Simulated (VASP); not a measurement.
# Si (Fd-3m) in VASP: a series of runs

Runs on Si. Level: LDA. Tasks: single point.

Everything below comes from runs of VASP 6.6.1. Logs are shortened: lines on timing, memory, paths and dates and some standing lists are left out, and cuts for length are marked.

## Step 1: The cell of the first run

The structure is cubic, space group Fd-3m (No. 227). The conventional cell has a = 5.412 Å, b = 5.412 Å, c = 5.412 Å, α = 90.00°, β = 90.00°, γ = 90.00°. Within 3.1 Å of Si (site symmetry -43m) lie 4 Si at 2.34 Å.

## Step 2: Single point, LDA (19.82 Å³/atom)

The input, INCAR:

```
SYSTEM = Si
PREC     = Accurate       ! precision mode
ENCUT    = 500            ! plane-wave cutoff, eV
EDIFF    = 1E-6           ! SCF threshold, eV
ISMEAR   = 0              ! smearing method
SIGMA    = 0.05           ! smearing width, eV
LREAL    = .FALSE.        ! projectors in reciprocal space
LASPH    = .TRUE.         ! aspherical terms in the spheres
NELM     = 120            ! most SCF steps
ALGO     = Normal         ! electronic algorithm
ISIF     = 2              ! what is computed and relaxed
LWAVE    = .FALSE.        ! write WAVECAR
LCHARG   = .FALSE.        ! write CHGCAR
NBANDS   = 11             ! bands
GGA_COMPAT= .FALSE.
```

The input, KPOINTS:

```
regular mesh
0
G
  14 14 14
  0 0 0
```

The input, POSCAR:

```
Si
1.0
    0.0000000000      2.7062412119      2.7062412119
    2.7062412119      0.0000000000      2.7062412119
    2.7062412119      2.7062412119      0.0000000000
Si
2
Direct
    0.5000000000      0.5000000000      0.5000000000
    0.7500000000      0.7500000000      0.7500000000
```

Potentials or basis: VASP PAW LDA potentials, release 64 (Si).

Started as:

```bash
> cat potpaw_LDA.64/Si/POTCAR > POTCAR
> mpirun -np 1 vasp_std > vasp.out
```

OUTCAR:

```text
SYSTEM = Si
   PREC = Accurate
   ENCUT = 500
   EDIFF = 1E-6
   ISMEAR = 0
   LREAL = .FALSE.
   LASPH = .TRUE.
   NELM = 120
   ISIF = 2

 ion  position               nearest neighbor table
   1  0.500  0.500  0.500-   2 2.34   2 2.34   2 2.34   2 2.34
   2  0.750  0.750  0.750-   1 2.34   1 2.34   1 2.34   1 2.34

  LATTYP: Found a face centered cubic cell.
 ALAT       =     5.4124824238

  Lattice vectors:

 A1 = (   0.0000000000,   2.7062412119,   2.7062412119)
 A2 = (   2.7062412119,   0.0000000000,   2.7062412119)
 A3 = (   2.7062412119,   2.7062412119,   0.0000000000)

Analysis of symmetry for initial positions (statically):
=====================================================================
 Subroutine PRICEL returns:
 Original cell was already a primitive cell.

 Routine SETGRP: Setting up the symmetry group for a
 face centered cubic supercell.

 Subroutine GETGRP returns: Found 48 space group operations
 (whereof 24 operations were pure point group operations)
 out of a pool of 48 trial point group operations.

The static configuration has the point symmetry T_d .
 The point group associated with its full space group is O_h .

Analysis of symmetry for dynamics (positions and initial velocities):
=====================================================================
 Subroutine PRICEL returns:
 Original cell was already a primitive cell.

 Routine SETGRP: Setting up the symmetry group for a
 face centered cubic supercell.

 Subroutine GETGRP returns: Found 48 space group operations
 (whereof 24 operations were pure point group operations)
 out of a pool of 48 trial point group operations.

The dynamic configuration has the point symmetry T_d .
 The point group associated with its full space group is O_h .

 Subroutine INISYM returns: Found 48 space group operations
 (whereof 24 operations are pure point group operations),
 and found     1 'primitive' translations

----------------------------------------------------------------------------------------

                                     Primitive cell

  volume of cell :      39.6396

  direct lattice vectors                    reciprocal lattice vectors
     0.000000000  2.706241212  2.706241212    -0.184758106  0.184758106  0.184758106
     2.706241212  0.000000000  2.706241212     0.184758106 -0.184758106  0.184758106
     2.706241212  2.706241212  0.000000000     0.184758106  0.184758106 -0.184758106

  length of vectors
     3.827203025  3.827203025  3.827203025     0.320010426  0.320010426  0.320010426

  position of ions in fractional coordinates (direct lattice)
     0.500000000  0.500000000  0.500000000
     0.750000000  0.750000000  0.750000000

  ion indices of the primitive-cell ions
   primitive index   ion index
                 1           1
                 2           2

----------------------------------------------------------------------------------------

 KPOINTS: regular mesh

Automatic generation of k-mesh.
 Grid dimensions read from file:
 generate k-points for:   14   14   14

 Generating k-lattice:

  Cartesian coordinates                     Fractional coordinates (reciprocal lattice)
    -0.013197008  0.013197008  0.013197008     0.071428571  0.000000000  0.000000000
     0.013197008 -0.013197008  0.013197008     0.000000000  0.071428571  0.000000000
     0.013197008  0.013197008 -0.013197008     0.000000000  0.000000000  0.071428571

  Length of vectors
     0.022857888  0.022857888  0.022857888

  Shift w.r.t. Gamma in fractional coordinates (k-lattice)
     0.000000000  0.000000000  0.000000000

 Subroutine IBZKPT returns following result:
 ===========================================

 Found    104 irreducible k-points:

 Following reciprocal coordinates:
            Coordinates               Weight
  0.000000  0.000000  0.000000      1.000000
  0.071429  0.000000  0.000000      8.000000
  0.142857  0.000000  0.000000      8.000000
  0.214286  0.000000  0.000000      8.000000
  0.285714  0.000000  0.000000      8.000000
  0.357143  0.000000  0.000000      8.000000
[... 16 lines left out ...]
  0.214286  0.142857  0.000000     24.000000
  0.285714  0.142857  0.000000     24.000000
 [... further k-points ...]
   k-points           NKPTS =    104   k-points in BZ     NKDIM =    104   number of bands    NBANDS=     11
   number of dos      NEDOS =    301   number of ions     NIONS =      2
   total plane-waves  NPLWV =  21952
   dimension x,y,z NGX =    28 NGY =   28 NGZ =   28
   dimension x,y,z NGXF=    56 NGYF=   56 NGZF=   56
   ions per type =               2
   NGX,Y,Z   is equivalent  to a cutoff of  12.16, 12.16, 12.16 a.u.
   NGXF,Y,Z  is equivalent  to a cutoff of  24.33, 24.33, 24.33 a.u.
 SYSTEM =  Si
   PREC   = accura    normal or accurate (medium, high low for compatibility)
   ISTART =      0    job   : 0-new  1-cont  2-samecut
   ICHARG =      2    charge: 1-file 2-atom 10-const
   ISPIN  =      1    spin polarized calculation?
   LNONCOLLINEAR =      F non collinear calculations
   LSORBIT =      F    spin-orbit coupling
   LASPH  =      T    aspherical Exc in radial PAW
   ENCUT  =  500.0 eV  36.75 Ry    6.06 a.u.   6.98  6.98  6.98*2*pi/ulx,y,z
   NELM   =    120;   NELMIN=  2; NELMDL= -5     # of ELM steps
   EDIFF  = 0.1E-05   stopping-criterion for ELM
   LREAL  =      F    real-space projection
   EDIFFG = 0.1E-04   stopping-criterion for IOM
   NSW    =      0    number of steps for IOM
   IBRION =     -1    ionic relax: 0-MD 1-quasi-New 2-CG
   NFREE  =      0    steps in history (QN), initial steepest desc. (CG)
   ISIF   =      2    stress and relaxation
   ISYM   =      2    0-nonsym 1-usesym 2-fastsym
   POTIM  = 0.5000    time-step for ionic-motion
   TEBEG  =    0.0;   TEEND  =   0.0 temperature during run
   PSTRESS=    0.0 pullay stress
   NELECT =       8.0000    total number of electrons
   NUPDOWN=      -1.0000    fix difference up-down
   EMIN   =  10.00;   EMAX   =-10.00  energy-range for DOS
   EFERMI =   0.00;   METHOD = LEGACY
   ISMEAR =     0;   SIGMA  =   0.05  broadening in eV -4-tet -1-fermi 0-gaus
   EFERMI_NEDOS =   21; number of points for ismear=-14 and -15
   IALGO  =     38    algorithm
   IMIX   =      4    mixing-type and parameters
     AMIX     =   0.40;   BMIX     =  1.00
     AMIX_MAG =   1.60;   BMIX_MAG =  1.00
  volume/ion in A,a.u.               =      19.82       133.75
  Fermi-wavevector in a.u.,A,eV,Ry     =   0.960274  1.814654 12.546278  0.922125
  Thomas-Fermi vector in A             =   2.089543
   LORBIT       =      0    0 simple, 1 ext, 2 COOP (PROOUT), +10 PAW based schemes
   GGA     = CA    functional components
   LHFCALC =     F    Hartree Fock is set to
   AEXX    =    0.0000 exact exchange contribution
   IVDW    =     0    specifies the selected vdW correction
   LEPSILON=     F    determine dielectric tensor
   LRPA    =     F    only Hartree local field effects (RPA)
 non-spin polarized calculation
 Gauss-broadening in eV      SIGMA  =   0.05
  energy-cutoff  :      500.00
  volume of cell :       39.64
 maximum number of plane-waves:      1020
   NGX = 13   NGY = 13   NGZ = 13

 number of electron       8.0000001 magnetization

 Free energy of the ion-electron system (eV)
  ---------------------------------------------------
  ext. energy  EPLUGINS =         0.00000000
  ---------------------------------------------------
  free energy    TOTEN  =       -11.91952347 eV

  energy without entropy =      -11.91952347  energy(sigma->0) =      -11.91952347

 E-fermi :   6.1217     XC(G=0):  -9.6437

 val. band max:        5.8727733351   @ k =   0.0000   0.0000   0.0000
 cond. band min:       6.3248418560   @ k =   0.4286   0.4286   0.0000
 fundamental gap:      0.4520685210
 Fermi energy:         6.1217259142

 k-point     1 :       0.0000    0.0000    0.0000
  band No.  band energies     occupation
      1      -6.1534      2.00000
      2       5.8728      2.00000
      3       5.8728      2.00000
      4       5.8728      2.00000
      5       8.4013      0.00000
      6       8.4013      0.00000
      7       8.4013      0.00000
      8       9.1976      0.00000
      9      13.5934      0.00000
     10      13.6059      0.00000
     11      13.6059      0.00000

 k-point     2 :       0.0714    0.0000    0.0000
  band No.  band energies     occupation
      1      -6.0859      2.00000
      2       5.1986      2.00000
      3       5.7628      2.00000
      4       5.7628      2.00000
      5       8.4542      0.00000
      6       8.5624      0.00000
      7       8.5624      0.00000
      8       9.6941      0.00000
      9      13.3848      0.00000
     10      13.3848      0.00000
     11      13.8906      0.00000

 k-point     3 :       0.1429    0.0000    0.0000
  band No.  band energies     occupation
      1      -5.8849      2.00000
      2       3.9219      2.00000
      3       5.5115      2.00000
      4       5.5115      2.00000
      5       8.2602      0.00000
      6       8.9271      0.00000
      7       8.9271      0.00000
      8      10.8558      0.00000
      9      13.0162      0.00000
     10      13.0162      0.00000
     11      14.5807      0.00000
[... 267 lines left out ...]
 k-point    23 :       0.2143    0.1429    0.0000
  band No.  band energies     occupation
      1      -5.5500      2.00000
      2       3.2788      2.00000
      3       4.5758      2.00000
      4       4.6338      2.00000
      5       7.6599      0.00000
      6       9.8035      0.00000
      7      10.3242      0.00000
      8      10.4066      0.00000
      9      12.8318      0.00000
     10      14.1128      0.00000
     11      15.7037      0.00000

 k-point    24 :       0.2857    0.1429    0.0000
  band No.  band energies     occupation
      1      -5.1811      2.00000
      2       2.0926      2.00000
      3       4.2960      2.00000
      4       4.3398      2.00000
      5       7.8761      0.00000
      6       9.7527      0.00000
      7      10.3492      0.00000
      8      10.6005      0.00000
      9      14.0102      0.00000
     10      14.3737      0.00000
     11      15.9349      0.00000

 [... further k-points ...]

------------------------ aborting loop because EDIFF is reached ----------------------------------------

  FORCE on cell =-STRESS in cart. coord.  units (eV):
  Direction    XX          YY          ZZ          XY          YZ          ZX
  --------------------------------------------------------------------------------------
  -------------------------------------------------------------------------------------
  Total       -0.1268525     -0.1268525     -0.1268525     -0.0000000      0.0000000      0.0000000
  in kB       -5.1271963     -5.1271963     -5.1271963     -0.0000000      0.0000000      0.0000000
  external PRESSURE =      -5.1271963 kB  Pullay stress =       0.0000000 kB

 VOLUME and BASIS-vectors are now :
 -----------------------------------------------------------------------------
  energy-cutoff  :      500.00
  volume of cell :       39.64
      direct lattice vectors                 reciprocal lattice vectors
     0.000000000  2.706241212  2.706241212    -0.184758106  0.184758106  0.184758106
     2.706241212  0.000000000  2.706241212     0.184758106 -0.184758106  0.184758106
     2.706241212  2.706241212  0.000000000     0.184758106  0.184758106 -0.184758106

 POSITION                                       TOTAL-FORCE (eV/Angst)
 -----------------------------------------------------------------------------------
      2.70624      2.70624      2.70624        -0.000000     -0.000000     -0.000000
      4.05936      4.05936      4.05936         0.000000      0.000000      0.000000
 -----------------------------------------------------------------------------------
    total drift:                                0.000000      0.000000     -0.000000

  FREE ENERGIE OF THE ION-ELECTRON SYSTEM (eV)
  ---------------------------------------------------
  free  energy   TOTEN  =       -11.9195234719 eV

  energy  without entropy=      -11.9195234719  energy(sigma->0) =      -11.91952347
```

Run time: 26 s. Hardware: 1 thread of Intel Xeon 8481C, shared host; peak memory 0.15 GiB.

Results:

| Property | Result |
| --- | --- |
| Free energy | -11.9195 eV |
| Pressure | -0.5 GPa |
| Band gap on the k mesh | 0.45 eV (least direct gap 2.53 eV) |

A k mesh can miss the band edges.

(Part 1 of 2 ends here.)
